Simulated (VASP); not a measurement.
Write the native input for VASP 6.6.1 that does the following.

```yaml
Task: single point
Functional: PBE
Potentials_or_basis: VASP PAW PBE potentials, release 64 (Ni, Mo_sv, Pd, Ir, W_sv)
Cutoff: 520 eV
k_mesh: 5 × 5 × 4
Occupations: fermi-dirac, width 0.05 eV
Spin: collinear spin, ferromagnetic start
Starting_moments: "[1.0, 1.0, 0.0, 0.6, 0.0] μB"
Dipole_correction: no
Further_INCAR_settings: ALGO = Normal; EDIFF = 1e-06; NBANDS = 40
```

The structure of NiMoIrPdW lies in POSCAR:

```
NiMoIrPdW
1.0
    4.1318691260      0.0000000000      0.0000000000
   -2.0659345630      3.5783036282      0.0000000000
    0.0000000000      0.0000000000      5.4101134541
Ni Mo Pd Ir W
1 1 1 1 1
Direct
    0.0000000000      0.0000000000      0.0221794052
    0.6666666667      0.3333333333      0.4593199581
    0.3333333333      0.6666666667      0.7456544259
    0.3333333333      0.6666666667      0.2575199855
    0.6666666667      0.3333333333      0.9997662253
```

These files were run (other wordings do the same):

INCAR

```
SYSTEM = NiMoIrPdW
PREC = Accurate
ENCUT = 520
EDIFF = 1E-6
ISMEAR = -1
SIGMA = 0.05
LREAL = .False.
LASPH = .True.
NELM = 150
ALGO = Normal
ISIF = 2
LWAVE = .False.
LCHARG = .True.
ISPIN = 2
MAGMOM = 1 1 0 0.6 0
LORBIT = 11
LMAXMIX = 4
GGA = PE
LELF = .True.
LVHAR = .True.
NBANDS = 40
```

KPOINTS

```
regular mesh
0
Gamma
  5 5 4
  0 0 0
```

Potentials or basis: VASP PAW PBE potentials, release 64 (Ni, Mo_sv, Pd, Ir, W_sv).

Command:

```bash
$ cat potpaw_PBE.64/Ni/POTCAR potpaw_PBE.64/Mo_sv/POTCAR potpaw_PBE.64/Pd/POTCAR potpaw_PBE.64/Ir/POTCAR potpaw_PBE.64/W_sv/POTCAR > POTCAR
$ mpirun -np 1 vasp_std > vasp.out
```

It gave:

```
Pressure                                              : 2.2 GPa
Largest force                                         : 0.049 eV/Å
Net moment                                            : 0.00 μB per cell
Valence electrons inside the program's atomic spheres : Ni 9.46; Mo 12.39; Pd 9.60; Ir 8.45; W 12.09
```

Caveat: the moments typed at the start vanished in this run.

It took 83 s on 1 thread of Intel(R) Xeon(R) Platinum 8488C (Sapphire Rapids) (shared host), peak memory 0.29 GiB.
